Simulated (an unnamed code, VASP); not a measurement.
# One calculation of CdTe, two programs

INCAR

```
ALGO     = Normal         # electronic algorithm
EDIFF    = 1E-7           # SCF threshold, eV
EDIFFG   = -0.01          # ionic threshold
ENCUT    = 600            # plane-wave cutoff, eV
GGA      = PE             # functional
IBRION   = 2              # ionic algorithm
ISIF     = 3              # what is computed and relaxed
ISMEAR   = 0              # smearing method
LASPH    = T              # aspherical terms in the spheres
LCHARG   = F              # write CHGCAR
LREAL    = F              # projectors in reciprocal space
LWAVE    = F              # write WAVECAR
NELM     = 60             # most SCF steps
NSW      = 100            # ionic steps
PREC     = Accurate       # precision mode
SIGMA    = 0.1            # smearing width, eV
```

The input KPOINTS:

```
k-points
0
Gamma
  18 18 10
```

Contents of POSCAR:

```
CdTe
1.0
    4.2351604401      0.0000000000      0.0000000000
   -2.1175802201      3.6677565303      0.0000000000
    0.0000000000      0.0000000000      5.4417462985
Cd Te
1 1
Direct
    0.0000000000      0.0000000000      0.5000000000
    0.0000000000      0.0000000000      0.0000000000
```

Input for the unnamed code:

```yaml
crystal:
  lattice:
    - [4.2351604401, 0.0, 0.0]
    - [-2.1175802201, 3.6677565303, 0.0]
    - [0.0, 0.0, 5.4417462985]
  atoms:
    - { symbol: Cd, position: [0.0, 0.0, 0.5] }
    - { symbol: Te, position: [0.0, 0.0, 0.0] }
basis:
  ecutwfc: 420
kpoints:
  mp_grid: { grid: [18, 18, 10] }
hamiltonian:
  xc: pbe
scf:
  occupations: { method: gaussian, width: 0.1 }
output:
  forces: true
  stress: true
  eigenvalues: true
  write_density: true
  write_potential: true
  elf: true
  volumetric_format: npy
relax:
  adjacent_minimum: "off"
  f_tol: 0.01
  max_steps: 80
  cell: { stress_tol: 0.05 }
```

Alike in both runs: task relaxation of cell and atoms; functional PBE; k mesh 18 × 18 × 10; occupations gaussian, width 0.1 eV; no spin polarisation.

|  | VASP | unnamed code |
| --- | --- | --- |
| version | VASP 6.6.1 | unnamed code |
| potentials or method | VASP PAW PBE potentials, release 64 (Cd, Te), cutoff 600 eV | scalar-relativistic, plane waves, PAW |
| valence electrons in the cell | 18 | 36 |

The unnamed code gave:

- gap on the k mesh at the Fermi level, each at its own relaxed structure (eV): none
- relaxed volume (Å³/atom): 28.45
- relaxed length of the cell vector where the two differ most in proportion (Å): 3.194

Task: Estimate VASP's values.

Result: gap on the k mesh at the Fermi level, each at its own relaxed structure (eV): none; relaxed volume (Å³/atom): 28.50; relaxed length of the cell vector where the two differ most in proportion (Å): 3.196.

A gap of «none» marks a metal or a gap that the smearing closes. VASP's potentials hold 18 valence electrons a cell and the unnamed code's 36, so a difference there can come from the potentials and not from the codes.

Spin-orbit coupling is off throughout. Noted on VASP's run: the volume moved by over 15 %.

Cost of the runs:

- unnamed code: 10 min of wall time on 1 thread of an Intel Xeon at 2.5 GHz (Skylake/Cascade Lake), started by `dft run input.yaml --threads 1 --pin off --max-ram 2560MiB --backend cpu --events-out ev --progress --plain --runs-dir out`.

Each run was timed once on a shared host, so it is rough. The unnamed code's time covers its whole relaxation, of 13 steps. The unnamed code was a development build. These times show the scale of the cost.
